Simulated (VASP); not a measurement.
I: single point with HSE06

Crystal: I.

```
I
1.0
     0.00000    2.36560    3.90984
     2.19225    0.00000    3.90984
     2.19225    2.36560    0.00000
I
1
Direct
  0.00000 0.00000 0.00000
```

```yaml
Program: VASP 6.6.1
Task: single point
Functional: HSE06
Potentials_or_basis: VASP PAW PBE potentials, release 64 (I)
Cutoff: 520 eV
k_mesh: 5 × 5 × 5
Occupations: fermi-dirac, width 0.05 eV
Spin: no spin polarisation
```

```yaml
Pressure: -1.0 GPa
Band_gap_on_the_k_mesh: zero (an odd number of electrons rules out a gap without spin polarisation)
```

Stress tensor (GPa, compression positive):
```
-2.37  0.00  0.00
 0.00 -1.29  0.00
 0.00  0.00  0.66
```

Levels at points of the mesh, in eV from the Fermi level:
```csv
k point,band 1,band 2,band 3,band 4,band 5,band 6,band 7,band 8
"(0.00, 0.00, 0.00)",-14.58,-1.71,1.77,2.13,5.91,8.95,9.68,13.82
```

Run time: 27 min on 1 thread of Oxide Virtual Turin-like Processor, on a shared host, peak memory 0.25 GiB.

Caveat: the k points lie up to 0.42 Å⁻¹ apart, too coarse for converged energies and pressures of a metal; the PAW data sets were made with another functional, which shifts forces and pressure a little; spin-orbit coupling is left out, which moves the levels of the heavy elements; an odd number of electrons without spin polarisation forces a metal; a magnetic or distorted state may lie lower.
